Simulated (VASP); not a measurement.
A run of VASP 6.6.1:

Contents of INCAR:

```
SYSTEM = Li2Cu
ALGO = Normal
EDIFF = 1E-8
ENCUT = 520
ISIF = 2
ISMEAR = -1
LASPH = .TRUE.
LCHARG = .FALSE.
LEFG = .TRUE.
LREAL = .FALSE.
LWAVE = .FALSE.
NBANDS = 16
NELM = 80
PREC = Accurate
SIGMA = 0.05
```

The input KPOINTS:

```
k-points
0
G
  11 11 11
  0 0 0
```

File POSCAR:

```
Li2Cu
1.0
    0.0000000000      2.8978334988      2.8978334988
    2.8978334988      0.0000000000      2.8978334988
    2.8978334988      2.8978334988      0.0000000000
Cu Li
1 2
Direct
    0.0000000000      0.0000000000      0.0000000000
    0.2500000000      0.2500000000      0.2500000000
    0.7500000000      0.7500000000      0.7500000000
```

Potentials or basis: VASP PAW LDA potentials, release 64 (Cu, Li_sv).

Command:

```bash
$ cat potpaw_LDA.64/Cu/POTCAR potpaw_LDA.64/Li_sv/POTCAR > POTCAR
$ mpirun -np 1 vasp_std > vasp.out
```

Hardware: 1 thread of Oxide Virtual Turin-like Processor, with other jobs on the host.

Q: How long does it take, and how much memory?

A: It took 77 s on 1 thread of Oxide Virtual Turin-like Processor (shared host), peak memory 0.14 GiB. Counts: scf iterations 16, k points 56.
